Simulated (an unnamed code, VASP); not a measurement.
# One calculation of W3N, two programs

INCAR

```
PREC = Accurate
ENCUT = 520
EDIFF = 1E-6
ISMEAR = 0
SIGMA = 0.1
LREAL = False
LASPH = True
NELM = 200
ALGO = Normal
ISIF = 2
LWAVE = False
LCHARG = False
ISPIN = 2
MAGMOM = 0 0 0 3
LORBIT = 11
LMAXMIX = 4
LDIPOL = True
IDIPOL = 3
DIPOL = 0.5 0.5 0.348
GGA = PS
NBANDS = 36
GGA_COMPAT = False
NELMDL = -8
```

Contents of KPOINTS:

```
regular mesh
0
Gamma
  12 12 1
```

Contents of POSCAR:

```
W3N
1.0
    2.8270069230      0.0000000000      0.0000000000
   -1.4135034615      2.4482598120      0.0000000000
    0.0000000000      0.0000000000     21.6494001869
W N
3 1
Direct
    0.6666666667      0.3333333333      0.1847626246
    0.3333333333      0.6666666667      0.2921453723
    0.0000000000      0.0000000000      0.3995214700
    0.6666666667     -0.6666666667      0.5145362038
```

Input for the unnamed code:

```yaml
crystal:
  lattice:
    - [2.827006923, 0.0, 0.0]
    - [-1.4135034615, 2.448259812, 0.0]
    - [0.0, 0.0, 21.6494001869]
  atoms:
    - { symbol: W, position: [0.6666666667, 0.3333333333, 0.1847626246] }
    - { symbol: W, position: [0.3333333333, 0.6666666667, 0.2921453723] }
    - { symbol: W, position: [0.0, 0.0, 0.39952147] }
    - { symbol: "N", position: [0.6666666667, -0.6666666667, 0.5145362038], spin: 3.0 }
basis:
  ecutwfc: 420
kpoints:
  mp_grid: { grid: [12, 12, 1] }
hamiltonian:
  xc: pbesol
scf:
  occupations: { method: gaussian, width: 0.1 }
output:
  forces: true
  eigenvalues: true
  populations: true
magnetization:
  spin_polarized: true
efield:
  axis: 3
  dipole_correction: true
  ramp_width: 0.04
```

Alike in both runs: task single point; functional PBEsol; k mesh 12 × 12 × 1; occupations gaussian, width 0.1 eV; collinear spin.

```csv
,VASP,unnamed code
version,VASP 6.6.1,unnamed code
potentials or method,"VASP PAW PBE potentials, release 64 (W_sv, N)","scalar-relativistic, plane waves, PAW"
plane-wave cutoff (eV),520,420
valence electrons in the cell,47,47
```

```tsv
	VASP	unnamed code	unnamed code less VASP
gap on the k mesh at the Fermi level (eV)	none	none	-
rms of the force components (eV/Å)	1.182	1.180	-0.0021
net moment per atom (μB)	0.21	0.21	-0.002
size of the moment on the site where the two differ most (μB)	0.72	0.95	+0.231
```

VASP's potentials were made for PBE, not for PBEsol. Site moments also hang on the region over which each program counts them. Atom by atom the forces differ by 0.010 eV/Å (rms over components). A gap of «none» marks a metal or a gap that the smearing closes.

Neither program's run includes spin-orbit coupling.

Time and hardware:

|  | unnamed code | VASP |
| --- | --- | --- |
| wall time | 31 s | not given |
| run on | 1 thread | 1 core |
| processor | Intel Xeon Platinum 8375C (Ice Lake) | virtual AMD Turin |
| launch command | `dft run input.yaml --threads 1 --pin off --max-ram 3072MiB --backend cpu --events-out ev --progress --plain --runs-dir out` | `mpirun -np 1 vasp_std > vasp.out` |

Each time is that of a single run on a host shared with other jobs, which can slow it. A run may also have computed things that aren't shown. The unnamed code was a development build. These times show the scale of the cost.
